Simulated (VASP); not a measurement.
Set up this calculation in VASP 6.6.1, as the native input.

- Task: single point
- Functional: PBE
- Potentials or basis: VASP PAW PBE potentials, release 64 (Al, Si, Cl)
- Cutoff: 400 eV
- k mesh: 4 × 4 × 1
- Occupations: gaussian, width 0.15 eV
- Spin: no spin polarisation
- Dipole correction: no
- Further INCAR settings: ALGO = Normal; EDIFF = 1e-06; NBANDS = 64; NELMDL = -8

The structure of Al20SiCl4 lies in POSCAR:

```
Al20SiCl4
1.0
    5.7275650000      0.0000000000      0.0000000000
    0.0000000000      5.7275650000      0.0000000000
    0.0000000000      0.0000000000     21.1000000000
Al Si Cl
20 1 4
Direct
    0.0000000000      0.0000000000      0.0473933649
    0.4999999127      0.0000000000      0.0473933649
    0.0000000000      0.4999999127      0.0473933649
    0.4999999127      0.4999999127      0.0473933649
    0.2495069021      0.2497701903      0.1448813744
    0.7484533131      0.2518265615      0.1455300474
    0.2497216531      0.7504882092      0.1452130806
    0.7490275536      0.7504415925      0.1457523697
   -0.0012006848      0.0032088680      0.2404017536
    0.4940694693      0.0032425647      0.2417113744
   -0.0002077672      0.5006979406      0.2410130806
    0.4976575560      0.5010438118      0.2407224645
    0.2413161614      0.2583584822      0.3425856872
    0.7490097450      0.2570088685      0.3383415640
    0.2429423324      0.7595206689      0.3397900000
    0.7478809931      0.7494312155      0.3346719431
   -0.0109477588     -0.0045291498      0.4349500474
    0.5140959553      0.0048203731      0.4357150711
   -0.0258984403      0.5035983005      0.4569823223
    0.4930538545      0.5160377927      0.4298372512
   -0.0429667756      0.5214093598      0.5869681991
    0.2496340068      0.0631505710      0.5215697630
    0.2782409279      0.5791476832      0.6288895735
   -0.2279720963      0.8332767939      0.5936836967
   -0.2035643419      0.3204572973      0.6569137441
```

These files were run (other wordings do the same):

INCAR

```
SYSTEM = Al20SiCl4
  PREC = Accurate
  ENCUT = 400
  EDIFF = 1E-6
  ISMEAR = 0
  SIGMA = 0.15
  LREAL = .False.
  LASPH = .True.
  NELM = 120
  ALGO = Normal
  ISIF = 2
  LWAVE = .False.
  LCHARG = .True.
  GGA = PE
  LELF = .True.
  LVHAR = .True.
  NBANDS = 64
  GGA_COMPAT = .False.
  NELMDL = -8
```

KPOINTS

```
regular mesh
0
Gamma
  4 4 1
  0 0 0
```

Potentials or basis: VASP PAW PBE potentials, release 64 (Al, Si, Cl).

Run with:

```sh
$ cat potpaw_PBE.64/Al/POTCAR potpaw_PBE.64/Si/POTCAR potpaw_PBE.64/Cl/POTCAR > POTCAR
$ mpirun -np 1 vasp_std > vasp.out
```

It gave:

```json
{
 "Largest force": "0.365 eV/Å",
 "Band gap on the k mesh": "zero (bands 46 and 47 overlap by 0.76 eV)"
}
```

Caveat: there is no dipole correction, which matters where the two faces differ.

It took 23 min on 1 thread of Oxide Virtual Turin-like Processor (shared host), peak memory 0.6 GiB.
